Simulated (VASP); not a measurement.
Set up this calculation in VASP 6.6.1, as the native input.

| Quantity | Value |
| --- | --- |
| Task | single point |
| Functional | PBE |
| Potentials or basis | VASP PAW PBE potentials, release 64 (Cs_sv, Nd_3, Se), 4f in core |
| Cutoff | 500 eV |
| k mesh | 8 × 8 × 4 |
| Occupations | gaussian, width 0.1 eV |
| Spin | no spin polarisation |
| Dipole correction | no |
| Further INCAR settings | ALGO = Normal; EDIFF = 1e-06; NBANDS = 45 |

The structure of Cs2NdSe lies in POSCAR:

```
Cs2NdSe
1.0
    5.7786873040      0.0000000000      0.0000000000
    0.0000000000      5.7786873040      0.0000000000
    0.0000000000      0.0000000000     16.4267122621
Cs Nd Se
4 2 2
Direct
    0.5000000000      0.5000000000      0.0000000000
    0.0000000000      0.0000000000      0.0000000000
    0.0000000000      0.5000000000      0.2756613133
    0.5000000000      0.0000000000      0.7243386867
    0.0000000000      0.5000000000      0.5320005754
    0.5000000000      0.0000000000      0.4679994246
    0.5000000000      0.5000000000      0.5000000000
    0.0000000000      0.0000000000      0.5000000000
```

The cell was generated, and may not be a known phase.

These files were run (other wordings do the same):

INCAR

```
SYSTEM = Cs2NdSe
ALGO     = Normal         ! electronic algorithm
EDIFF    = 1E-6           ! SCF threshold, eV
ENCUT    = 500            ! plane-wave cutoff, eV
GGA      = PE             ! functional
GGA_COMPAT= .False.      
ISIF     = 2              ! what is computed and relaxed
ISMEAR   = 0              ! smearing method
LASPH    = .True.         ! aspherical terms in the spheres
LCHARG   = .False.        ! write CHGCAR
LMAXMIX  = 6              ! l up to which the mixer works
LREAL    = .False.        ! projectors in reciprocal space
LWAVE    = .False.        ! write WAVECAR
NBANDS   = 45             ! bands
NELM     = 200            ! most SCF steps
PREC     = Accurate       ! precision mode
SIGMA    = 0.1            ! smearing width, eV
```

KPOINTS

```
k-points
0
Gamma
  8 8 4
  0 0 0
```

Potentials or basis: VASP PAW PBE potentials, release 64 (Cs_sv, Nd_3, Se), 4f in core.

Command:

```sh
$ cat potpaw_PBE.64/Cs_sv/POTCAR potpaw_PBE.64/Nd_3/POTCAR potpaw_PBE.64/Se/POTCAR > POTCAR
$ mpirun -np 1 vasp_std > vasp.out
```

It gave:

The pressure is 0.0 GPa and the largest force is 0.012 eV/Å. The band gap on the k mesh is zero (bands 35 and 36 overlap by 1.06 eV).

Caveat: spin-orbit coupling is left out, which moves the levels of the heavy elements; the 4f electrons are frozen in the core, so they carry no moment and show no levels; the run has no spin polarisation.

Wall time 17 min on 1 thread of AMD EPYC 9R14 (Zen 4), with other jobs on the host, peak memory 1 GiB.
